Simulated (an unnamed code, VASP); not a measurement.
# One calculation of PbO2, two programs

INCAR

```
PREC     = Accurate       # precision mode
ENCUT    = 600            # plane-wave cutoff, eV
EDIFF    = 1E-7           # SCF threshold, eV
ISMEAR   = 0              # smearing method
SIGMA    = 0.1            # smearing width, eV
LREAL    = F              # projectors in reciprocal space
LASPH    = T              # aspherical terms in the spheres
NELM     = 120            # most SCF steps
ALGO     = Normal         # electronic algorithm
ISIF     = 3              # what is computed and relaxed
LWAVE    = F              # write WAVECAR
LCHARG   = F              # write CHGCAR
GGA      = PS             # functional
IBRION   = 2              # ionic algorithm
NSW      = 100            # ionic steps
EDIFFG   = -0.05          # ionic threshold
GGA_COMPAT= F            
NELMIN   = 4
```

File KPOINTS:

```
regular mesh
0
Gamma
  6 6 6
```

File POSCAR:

```
PbO2
1.0
    0.0000000000      2.5700000000      2.5700000000
    2.5700000000      0.0000000000      2.5700000000
    2.5700000000      2.5700000000      0.0000000000
Pb O
1 2
Direct
    0.0000000000      0.0000000000      0.0000000000
    0.2500000000      0.2500000000      0.2500000000
    0.7500000000      0.7500000000      0.7500000000
```

Input for the unnamed code:

```yaml
crystal:
  lattice:
    - [0.0, 2.57, 2.57]
    - [2.57, 0.0, 2.57]
    - [2.57, 2.57, 0.0]
  atoms:
    - { symbol: Pb, position: [0.0, 0.0, 0.0] }
    - { symbol: O, position: [0.25, 0.25, 0.25] }
    - { symbol: O, position: [0.75, 0.75, 0.75] }
basis:
  ecutwfc: 420
kpoints:
  mp_grid: { grid: [6, 6, 6] }
hamiltonian:
  xc: pbesol
scf:
  occupations: { method: gaussian, width: 0.1 }
output:
  forces: true
  stress: true
  eigenvalues: true
relax:
  adjacent_minimum: "off"
  f_tol: 0.05
  max_steps: 80
  cell: { stress_tol: 0.5 }
```

Alike in both runs: task relaxation of cell and atoms; functional PBEsol; k mesh 6 × 6 × 6; occupations gaussian, width 0.1 eV; no spin polarisation.

|  | VASP | unnamed code |
| --- | --- | --- |
| version | VASP 6.6.1 | unnamed code |
| potentials or method | VASP PAW PBE potentials, release 64 (Pb_d, O) | scalar-relativistic, plane waves, PAW |
| plane-wave cutoff (eV) | 600 | 420 |
| valence electrons in the cell | 26 | 26 |

```tsv
	VASP	unnamed code	unnamed code less VASP
gap on the k mesh at the Fermi level, each at its own relaxed structure (eV)	none	none	-
relaxed volume (Å³/atom)	12.63	12.58	-0.045
relaxed length of the cell vector where the two differ most in proportion (Å)	3.770	3.766	-0.0045
```

VASP's potentials were made for PBE, not for PBEsol. A gap of «none» marks a metal or a gap that the smearing closes.

Spin-orbit coupling is off throughout.

Run times:

- unnamed code: 5.7 s of wall time on 1 thread of an Arm Neoverse V1, started by `dft run input.yaml --threads 1 --pin off --max-ram 2560MiB --backend cpu --events-out ev --progress --plain --runs-dir out`.

Each time is that of a single run on a shared host, so it is rough. The unnamed code's time covers its whole relaxation, of 6 steps. The unnamed code was a development build.
